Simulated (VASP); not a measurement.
## O: single point with PBEsol

The system is O.

```
CELL_PARAMETERS angstrom
2.56100 0.00000 0.00000
-1.28050 2.21789 0.00000
0.00000 0.00000 6.57500
ATOMIC_POSITIONS crystal
O 0.33333 0.66667 0.16100
O 0.66667 0.33333 0.66100
O 0.33333 0.66667 0.33900
O 0.66667 0.33333 0.83900
```

- Program: VASP 6.6.1
- Task: single point
- Functional: PBEsol
- Potentials or basis: VASP PAW PBE potentials, release 64 (O)
- Cutoff: 600 eV
- k mesh: 8 × 8 × 3
- Occupations: fermi-dirac, width 0.05 eV
- Spin: no spin polarisation

```yaml
Pressure: 17.0 GPa
Largest_force: 4.569 eV/Å
Band_gap_on_the_k_mesh: zero (bands 12 and 13 overlap by 1.89 eV)
```

Forces on the atoms (eV/Å):
```
O    0.000  0.000 -4.569
O    0.000  0.000 -4.569
O    0.000  0.000  4.569
O    0.000  0.000  4.569
```

Stress tensor (GPa, compression positive):
```
-5.49  0.00  0.00
 0.00 -5.49  0.00
 0.00  0.00 61.93
```

Levels at points of the mesh, in eV from the Fermi level:
```csv
k point,band 8,band 9,band 10,band 11,band 12,band 13,band 14,band 15,band 16,band 17
"(0.00, 0.00, 0.00)",-6.26,-6.14,-6.14,1.07,1.07,1.35,1.35,8.41,9.88,10.13
"(0.50, 0.00, 0.00)",-7.09,-7.03,-6.83,-2.30,-1.48,0.29,0.94,10.81,11.70,12.51
```

Run time: 21 s on 1 thread of Intel(R) Xeon(R) Processor (Emerald Rapids) (shared host), peak memory 0.15 GiB.

Caveat: the standard files for N, O and F lose accuracy on very short bonds; spin is off for a triplet molecule; the stress differs along the axes, from -5 to 62 GPa; this functional lacks dispersion, which holds the molecules together, so the pressure and a relaxed volume are unreliable; the PAW data sets were made with another functional, which shifts forces and pressure a little.
